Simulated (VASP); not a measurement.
A run of VASP 6.6.1 is set up as follows.

INCAR

```
ALGO = Normal
EDIFF = 1E-6
ENCUT = 500
GGA = PE
GGA_COMPAT = F
ISIF = 2
ISMEAR = 0
LASPH = T
LCHARG = F
LREAL = F
LWAVE = F
NBANDS = 15
NELM = 120
PREC = Accurate
SIGMA = 0.02
```

File KPOINTS:

```
k-points
0
Gamma
  6 6 6
```

POSCAR

```
CsCl
1.0
    0.0000000000      3.5362925198      3.5362925198
    3.5362925198      0.0000000000      3.5362925198
    3.5362925198      3.5362925198      0.0000000000
Cs Cl
1 1
Direct
    0.0000000000      0.0000000000      0.0000000000
    0.5000000000      0.5000000000      0.5000000000
```

Potentials or basis: VASP PAW PBE potentials, release 64 (Cs_sv, Cl).

Run with:

```console
$ cat potpaw_PBE.64/Cs_sv/POTCAR potpaw_PBE.64/Cl/POTCAR > POTCAR
$ mpirun -np 1 vasp_std > vasp.out
```

Q: Predict the pressure.

A: 0.0 GPa.

Q: Estimate the band gap on the k mesh.

A: 4.84 eV, indirect (least direct gap 4.84 eV).

Caveat: spin-orbit coupling is left out, which moves the levels of the heavy elements.

Cost: the PBE single point behind this (2 atoms in its input) needed 32 s of wall time on one MPI rank of Intel Xeon 8259CL. The host was shared with other jobs.
